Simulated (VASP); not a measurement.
Set up this calculation in VASP 6.6.1, as the native input.

```yaml
Task: single point
Functional: PBE
Potentials_or_basis: VASP PAW PBE potentials, release 64 (W_sv, Se)
Cutoff: 520 eV
k_mesh: 12 × 12 × 1
Occupations: fermi-dirac, width 0.02 eV
Spin: no spin polarisation
Dipole_correction: yes
Further_INCAR_settings: ALGO = Normal; EDIFF = 1e-06; NBANDS = 20
```

The structure of WSe2 lies in POSCAR:

```
WSe2
1.0
    3.3144222650      0.0000000000      0.0000000000
   -1.6572111325      2.8703738804      0.0000000000
    0.0000000000      0.0000000000     31.2377754424
W Se
1 2
Direct
    0.3333333333      0.6666666667      0.2881127056
    0.6666666667      0.3333333333      0.3412818312
    0.6666666667      0.3333333333      0.2349435800
```

One way to write it, as run:

INCAR

```
SYSTEM = WSe2
ALGO = Normal
DIPOL = 0.5 0.5 0.288
EDIFF = 1E-6
ENCUT = 520
GGA = PE
IDIPOL = 3
ISIF = 2
ISMEAR = -1
LASPH = .True.
LCHARG = .True.
LDIPOL = .True.
LELF = .True.
LREAL = .False.
LVACPOTAV = .True.
LVHAR = .True.
LWAVE = .False.
NBANDS = 20
NELM = 60
PREC = Accurate
SIGMA = 0.02
```

KPOINTS

```
k-points
0
Gamma
  12 12 1
  0 0 0
```

Potentials or basis: VASP PAW PBE potentials, release 64 (W_sv, Se).

Launch:

```console
$ cat potpaw_PBE.64/W_sv/POTCAR potpaw_PBE.64/Se/POTCAR > POTCAR
$ mpirun -np 1 vasp_std > vasp.out
```

It gave:

| Quantity | Value |
| --- | --- |
| Largest force | 0.387 eV/Å |
| Band gap on the k mesh | 1.53 eV, direct |

Caveat: spin-orbit coupling is left out, which moves the levels of the heavy elements.

It took 5.7 min on 1 thread of Intel(R) Xeon(R) Platinum 8259CL CPU @ 2.50GHz (Skylake/Cascade Lake), on a shared host, peak memory 0.5 GiB.
